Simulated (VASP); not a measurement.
Input of a VASP 6.6.1 run:

Contents of INCAR:

```
ALGO = Normal
EDIFF = 1E-8
ENCUT = 400
GGA = PE
GGA_COMPAT = False
ISIF = 2
ISMEAR = -1
ISYM = 0
LASPH = True
LCHARG = False
LEFG = True
LREAL = False
LWAVE = False
NBANDS = 12
NELM = 120
PREC = Accurate
SIGMA = 0.05
```

Contents of KPOINTS:

```
Automatic mesh
0
Gamma
  15 15 15
  0.5 0.5 0.5
```

File POSCAR:

```
Zn
1.0
    0.0000000000      1.9958416210      1.9958416210
    1.9958416210      0.0000000000      1.9958416210
    1.9958416210      1.9958416210      0.0000000000
Zn
1
Direct
    0.0000000000      0.0000000000      0.0000000000
```

Potentials or basis: VASP PAW PBE potentials, release 64 (Zn).

The run is started by

```bash
$ cat potpaw_PBE.64/Zn/POTCAR > POTCAR
$ mpirun -np 1 vasp_std > vasp.out
```

(1) Predict the band gap on the k mesh.

(2) What does it give for the pressure?

## Answers

(1) zero (bands 6 and 7 overlap by 3.33 eV).

(2) -3.2 GPa.

Caveat: the cell stands under tension.

Timing: the VASP run behind this needed 10 min (wall time) on one MPI rank of Intel Xeon 8481C. The host was shared, so the time is rough.
